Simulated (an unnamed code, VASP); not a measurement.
**Co: VASP beside the unnamed code**

POSCAR

```
Co
1.0
    2.4730079810      0.0000000000      0.0000000000
   -1.2365039905      2.1416877353      0.0000000000
    0.0000000000      0.0000000000      4.0346288428
Co
2
Direct
    0.6666666667      0.3333333333      0.2567336451
    0.3333333333      0.6666666667      0.7432663549
```

File INCAR.step1:

```
SYSTEM = Co
PREC = Accurate ; ENCUT = 520
ISMEAR = 0 ; SIGMA = 0.1
LREAL = .False. ; LASPH = .True.
NELM = 150 ; ISPIN = 2
MAGMOM = 2.1 2.1 ; LMAXMIX = 4
NBANDS = 20 ; GGA = PE
ALGO = Normal ; EDIFF = 1E-4
LWAVE = .True. ; LCHARG = .False.
```

The input INCAR.step2:

```
SYSTEM = Co
PREC = Accurate ; ENCUT = 520
EDIFF = 1E-6 ; ISMEAR = 0
SIGMA = 0.1 ; LREAL = .False.
LASPH = .True. ; NELM = 150
ALGO = Normal ; ISIF = 2
LWAVE = .False. ; LCHARG = .False.
ISPIN = 2 ; MAGMOM = 2.1 2.1
LORBIT = 11 ; LMAXMIX = 4
METAGGA = R2SCAN ; LMIXTAU = .True.
NBANDS = 20 ; ISTART = 1
```

The input KPOINTS:

```
regular mesh
0
Gamma
  18 18 10
  0 0 0
```

Input for the unnamed code:

```yaml
crystal:
  lattice:
    - [2.473007981, 0.0, 0.0]
    - [-1.2365039905, 2.1416877353, 0.0]
    - [0.0, 0.0, 4.0346288428]
  atoms:
    - { symbol: Co, position: [0.6666666667, 0.3333333333, 0.2567336451], spin: 2.1 }
    - { symbol: Co, position: [0.3333333333, 0.6666666667, 0.7432663549], spin: 2.1 }
basis:
  ecutwfc: 500
kpoints:
  mp_grid: { grid: [18, 18, 10] }
  band_path:
    path:
      - [[0.0, 0.0, 0.0], [0.5, 0.0, 0.0], [0.33333333, 0.33333333, 0.0], [0.0, 0.0, 0.0], [0.0, 0.0, 0.5], [0.5, 0.0, 0.5], [0.33333333, 0.33333333, 0.5], [0.0, 0.0, 0.5]]
      - [[0.5, 0.0, 0.5], [0.5, 0.0, 0.0]]
      - [[0.33333333, 0.33333333, 0.5], [0.33333333, 0.33333333, 0.0]]
    npoints: 14
hamiltonian:
  xc: r2scan
scf:
  occupations: { method: gaussian, width: 0.1 }
  n_extra_bands: 6
output:
  forces: true
  stress: true
  eigenvalues: true
  populations: true
  dos: { projected: true, de: 0.02, nscf_kmesh: { grid: [27, 27, 15] } }
  bader: true
  write_density: true
  write_potential: true
  elf: true
  volumetric_format: npy
magnetization:
  spin_polarized: true
checkpoint:
  read: start.run
  write: ck
  compress: false
  write_wavefunctions: false
  write_every: 100000
```

Alike in both runs: task single point; functional r2SCAN; k mesh 18 × 18 × 10; occupations gaussian, width 0.1 eV; collinear spin.

|  | VASP | unnamed code |
| --- | --- | --- |
| version | VASP 6.6.1 | unnamed code |
| potentials or method | VASP PAW PBE potentials, release 64 (Co) | scalar-relativistic, plane waves, PAW |
| plane-wave cutoff (eV) | 520 | 500 |
| valence electrons in the cell | 18 | 34 |

```csv
,VASP,unnamed code,unnamed code less VASP
gap on the k mesh at the Fermi level (eV),none,none,-
pressure (GPa),-0.1,0.0,+0.13
"traceless stress, the component that is largest in VASP (GPa)",-0.09,0.01,+0.097
rms of the force components (eV/Å),0.005,0.002,-0.0029
net moment per atom (μB),1.76,1.77,+0.009
size of the moment on the site where the two differ most (μB),1.82,1.91,+0.088
```

VASP's potentials were made for PBE, not for r2SCAN. Site moments also hang on the region over which each program counts them. Atom by atom the forces differ by 0.003 eV/Å (rms over components). A gap of «none» marks a metal or a gap that the smearing closes. The functional is the same, so the differences come from potentials, cutoffs and numerics. VASP's potentials hold 18 valence electrons a cell and the unnamed code's 34, so a difference there can come from the potentials and not from the codes. The unnamed code's warnings: moment headroom below auto, stability check not made.

Time and hardware:

|  | VASP | unnamed code |
| --- | --- | --- |
| wall time | not given | 243 s |
| run on | 1 core | 1 thread |
| processor | Intel Xeon 8259CL | AMD EPYC (Zen 3) |
| launch command | `mpirun -np 1 vasp_std > vasp.out` | `dft run input.yaml --threads 1 --pin off --max-ram 2560MiB --backend cpu --events-out ev --progress --plain --runs-dir out` |

Each time is that of a single run on a shared host, so it is rough. A time includes anything else that the run computed. The unnamed code was a development build. These times show the scale of the cost.
